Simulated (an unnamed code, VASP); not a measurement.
# Two plane-wave programs on SnGe5

```
Sn Ge
1.0
     3.20585    0.00000    0.00000
    -1.60292    2.77635    0.00000
     0.00000    0.00000   14.56495
Sn Ge
1 5
Direct
  0.00000 0.00000 0.00000
  0.66667 0.33333 0.66023
  0.00000 0.00000 0.50000
  0.33333 0.66667 0.33977
  0.66667 0.33333 0.19472
  0.33333 0.66667 0.80528
```

Alike in both runs: functional PBE; k mesh 6 × 6 × 1; occupations gaussian, width 0.1 eV; no spin polarisation.

The unnamed code relaxed the structure, and its values are those at the end. VASP's run is a single point on that final structure, the one shown.

|  | VASP | unnamed code |
| --- | --- | --- |
| version | VASP 6.6.1 | unnamed code |
| potentials or method | VASP PAW PBE potentials, release 64 (Sn_d, Ge_d) | scalar-relativistic, plane waves, PAW |
| plane-wave cutoff (eV) | 520 | 420 |
| valence electrons in the cell | 84 | 84 |

```tsv
	VASP	unnamed code	unnamed code less VASP
gap on the k mesh at the Fermi level (eV)	none	none	-
pressure (GPa)	0.0	0.0	0.00
rms of the force components (eV/Å)	0.010	0.007	-0.0023
```

A gap of «none» marks a metal or a gap that the smearing closes. The functional is the same, so the differences come from potentials, cutoffs and numerics.

The k mesh is coarse, so the values compare programs but aren't converged.

Time and hardware:

|  | unnamed code | VASP |
| --- | --- | --- |
| wall time | 19 s | not given |
| run on | 1 thread | 1 core |
| processor | Intel Xeon 6975P-C (Granite Rapids) | Intel Xeon 8259CL |
| launch command | `dft run input.yaml --threads 1 --pin off --max-ram 2560MiB --backend cpu --events-out ev --progress --plain --runs-dir out` | `mpirun -np 1 vasp_std > vasp.out` |

Each run was timed once on a shared host, so it is rough. The unnamed code's time covers its whole relaxation, of 11 steps. The unnamed code was a development build. These times show the scale of the cost.
